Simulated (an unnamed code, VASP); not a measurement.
# GaSe: VASP beside the unnamed code

```
Ga Se
1.0
     3.75000    0.00000    0.00000
    -1.87500    3.24760    0.00000
     0.00000    0.00000   16.39760
Ga Se
4 4
Direct
  0.33333 0.66667 0.92565
  0.66667 0.33333 0.42565
  0.33333 0.66667 0.57435
  0.66667 0.33333 0.07435
  0.33333 0.66667 0.15489
  0.66667 0.33333 0.65489
  0.33333 0.66667 0.34511
  0.66667 0.33333 0.84511
```

Change from the starting cell: z stretched by +3 %, ions relaxed.

Alike in both runs: functional PBE; k mesh 14 × 14 × 3; occupations fermi-dirac, width 0.05 eV; no spin polarisation.

The unnamed code relaxed the structure, and its values are those at the end. VASP's run is a single point on that final structure, the one shown.

|  | VASP | unnamed code |
| --- | --- | --- |
| version | VASP 6.6.1 | unnamed code |
| potentials or method | VASP PAW PBE potentials, release 64 (Ga_d, Se) | plane-wave PAW, scalar-relativistic |
| plane-wave cutoff (eV) | 500 | 420 |
| valence electrons in the cell | 76 | 116 |

```csv
,VASP,unnamed code,unnamed code less VASP
pressure (GPa),0.5,0.4,-0.08
rms of the force components (eV/Å),0.020,0.007,-0.0132
```

The functional is the same, so the differences come from potentials, cutoffs and numerics. VASP's potentials hold 76 valence electrons a cell and the unnamed code's 116, so a difference there can come from the potentials and not from the codes. The unnamed code's warnings: stress scf threshold loose.

Run times:

- unnamed code: 40 s of wall time on 1 thread of an Intel Xeon 6975P-C (Granite Rapids), started by `dft run input.yaml --threads 1 --pin off --max-ram 3072MiB --backend cpu --events-out ev --progress --plain --runs-dir out`.

Each run was timed once on a shared host, so it is rough. The unnamed code's time covers its whole relaxation, of 3 steps. The unnamed code was a development build.
